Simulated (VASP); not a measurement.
A run of VASP 6.6.1 is set up as follows.

Contents of INCAR:

```
SYSTEM = Si12N16O
PREC     = Accurate       ! precision mode
ENCUT    = 520            ! plane-wave cutoff, eV
EDIFF    = 1E-6           ! SCF threshold, eV
ISMEAR   = -1             ! smearing method
SIGMA    = 0.01           ! smearing width, eV
LREAL    = Auto         
LASPH    = .True.         ! aspherical terms in the spheres
NELM     = 120            ! most SCF steps
ALGO     = Normal         ! electronic algorithm
ISIF     = 2              ! what is computed and relaxed
LWAVE    = .False.        ! write WAVECAR
LCHARG   = .False.        ! write CHGCAR
GGA      = PE             ! functional
NBANDS   = 87             ! bands
NELECT   = 136.0        
GGA_COMPAT= .False.      
ISYM     = -1
```

Contents of KPOINTS:

```
explicit points
1
Reciprocal
  0.25000000   0.25000000   0.25000000 1
```

The input POSCAR:

```
Si12N16O
1.0
    7.6633883341      0.0000000029      0.0000000000
   -3.8316941696      6.6366889750      0.0000000000
    0.0000000000      0.0000000000      5.8522780000
Si N O
12 16 1
Direct
    0.2368674506      0.8352000612      0.3825350489
    0.4194835262      0.2457029150      0.1287077944
    0.8524931300      0.6448681869      0.0973933722
    0.1727948450      0.4080635695      0.3734096686
    0.5907847868      0.7685094830      0.3745228409
    0.7621860897      0.1838037527      0.1245891184
    0.1954673923      0.8412289668      0.8935914740
    0.3996437103      0.2343826411      0.6286651690
    0.8222973898      0.5835735831      0.6112681117
    0.1712215410      0.4208953083      0.8754457884
    0.5841681495      0.7714866674      0.8749877275
    0.7675082235      0.1741254366      0.6238543859
    0.3310225049      0.6692524004      0.3835438747
    0.6776510142      0.3553635811      0.1255361320
    0.9723699482      0.6738834867      0.3680423639
    0.3463856309      0.9877999114      0.1432791080
    0.6466969573      0.6894168055      0.1235790190
    0.3318965184      0.3076510907      0.3764673946
    0.0291263351      0.3312219030      0.1267277359
    0.7043143702      0.0314322249      0.3740755153
    0.3277542920      0.6800019641      0.8760380971
    0.6564538654      0.3245539989      0.6131974605
    0.9645598723      0.6045909752      0.8441090375
    0.2887519362      0.9750885963      0.6335614203
    0.6697816170      0.7001612166      0.6253500656
    0.3318839077      0.3108024896      0.8787573812
    0.0302369662      0.3227170040      0.6208223524
    0.7017049785      0.0352790093      0.8741471289
    0.0148168665     -0.1044401235      0.0076823524
```

Potentials or basis: VASP PAW PBE potentials, release 64 (Si, N, O).

Run with:

```console
$ cat potpaw_PBE.64/Si/POTCAR potpaw_PBE.64/N/POTCAR potpaw_PBE.64/O/POTCAR > POTCAR
$ mpirun -np 1 vasp_std > vasp.out
```

Problem. Predict the largest force.

Solution. 0.082 eV/Å.

Forces in eV/Å, atoms in the order of the input:
```
Si   0.004 -0.013  0.008
Si  -0.023  0.000  0.002
Si  -0.024 -0.062  0.031
Si   0.005 -0.003  0.001
Si  -0.005  0.008 -0.002
Si   0.032 -0.011  0.001
Si   0.071 -0.005 -0.041
Si   0.003 -0.003 -0.005
Si  -0.008 -0.007 -0.014
Si  -0.005 -0.013  0.000
Si   0.007  0.014  0.001
Si   0.005  0.001 -0.001
N   -0.003 -0.003  0.000
N   -0.003  0.009  0.000
N   -0.003  0.007  0.002
N   -0.014  0.005  0.003
N    0.011  0.003 -0.002
N   -0.002  0.002  0.003
N    0.001  0.003  0.000
N    0.000 -0.007  0.004
N   -0.008  0.001  0.000
N   -0.005  0.003  0.003
N   -0.002  0.012  0.011
N   -0.002  0.000 -0.003
N    0.002 -0.002 -0.003
N   -0.001 -0.001  0.001
N   -0.002  0.006  0.001
N    0.002 -0.004 -0.003
O   -0.034  0.058  0.004
```

Caveat: the cell carries a net charge on a neutralising background, which shifts energy and pressure.

The PBE single point behind this (29 atoms in its input) took 2.7 min of wall time on one MPI rank of AMD EPYC 7571. The host was shared with other jobs, which can slow a run.
